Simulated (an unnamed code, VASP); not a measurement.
**C in VASP and in the unnamed code**

Contents of INCAR:

```
PREC = Accurate ; ENCUT = 600
EDIFF = 1E-6 ; ISMEAR = 0
SIGMA = 0.05 ; LREAL = False
LASPH = True ; NELM = 120
ALGO = Normal ; ISIF = 2
LWAVE = False ; LCHARG = True
LELF = True ; LVHAR = True
NBANDS = 26 ; GGA_COMPAT = False
```

The input KPOINTS:

```
Automatic mesh
0
Gamma
  8 8 8
```

POSCAR

```
C
1.0
   -2.5125867036      2.3890794383      2.2017578081
    2.4645126046     -2.5179096428      2.2825139135
    2.4462365403      2.4515594794     -2.3305880125
C
8
Direct
    0.1340566075      0.0390302349      0.0294190027
    0.5916790799      0.6154912959      0.5680052694
   -0.0211737142      0.4842816218      0.0488268612
   -0.0409602719     -0.1578894853      0.2182499312
    0.2042988592      0.7833373502      0.0098090219
    0.2693592020      0.3357646029      0.3738616949
    0.7344932100     -0.0893110849      0.0137465129
    0.1282470273     -0.0107045355      0.7380817058
```

Input for the unnamed code:

```yaml
crystal:
  lattice:
    - [-2.5125867036, 2.3890794383, 2.2017578081]
    - [2.4645126046, -2.5179096428, 2.2825139135]
    - [2.4462365403, 2.4515594794, -2.3305880125]
  atoms:
    - { symbol: C, position: [0.1340566075, 0.0390302349, 0.0294190027] }
    - { symbol: C, position: [0.5916790799, 0.6154912959, 0.5680052694] }
    - { symbol: C, position: [-0.0211737142, 0.4842816218, 0.0488268612] }
    - { symbol: C, position: [-0.0409602719, -0.1578894853, 0.2182499312] }
    - { symbol: C, position: [0.2042988592, 0.7833373502, 0.0098090219] }
    - { symbol: C, position: [0.269359202, 0.3357646029, 0.3738616949] }
    - { symbol: C, position: [0.73449321, -0.0893110849, 0.0137465129] }
    - { symbol: C, position: [0.1282470273, -0.0107045355, 0.7380817058] }
basis:
  ecutwfc: 420
kpoints:
  mp_grid: { grid: [8, 8, 8] }
hamiltonian:
  xc: lda
scf:
  occupations: { method: gaussian, width: 0.05 }
output:
  forces: true
  stress: true
  eigenvalues: true
  write_density: true
  write_potential: true
  elf: true
  volumetric_format: npy
```

Change from the starting cell: all atoms moved at random (sigma 0.3 Å a component), cell strained at random (sigma 0.03).

Alike in both runs: task single point; functional LDA; k mesh 8 × 8 × 8; occupations gaussian, width 0.05 eV; no spin polarisation.

|  | VASP | unnamed code |
| --- | --- | --- |
| version | VASP 6.6.1 | unnamed code |
| potentials or method | VASP PAW LDA potentials, release 64 (C) | scalar-relativistic, plane waves, PAW |
| plane-wave cutoff (eV) | 600 | 420 |
| valence electrons in the cell | 32 | 32 |

```csv
,VASP,unnamed code,unnamed code less VASP
gap on the k mesh at the Fermi level (eV),none,none,-
pressure (GPa),134.9,133.7,-1.20
"traceless stress, the component that is largest in VASP (GPa)",19.33,19.41,+0.082
rms of the force components (eV/Å),9.856,9.742,-0.1146
```

LDA's correlation is that of Perdew and Zunger in VASP and of Perdew and Wang (1992) in the unnamed code. Atom by atom the forces differ by 0.133 eV/Å (rms over components). A gap of «none» marks a metal or a gap that the smearing closes. Both programs put the cell under a high pressure, so it lies far from rest at this level.

Noted on VASP's run: the cell as given lies far from equilibrium.

Run times:

- unnamed code: 7.7 s of wall time on 2 threads of an AMD EPYC 9R45 (Zen 5), started by `dft run input.yaml --threads 2 --pin off --max-ram 5120MiB --backend cpu --events-out ev --progress --plain --runs-dir out`.

Each run was timed once on a host shared with other jobs, which can slow it. A run may also have computed things that aren't shown. The unnamed code was a development build. These times show the scale of the cost.
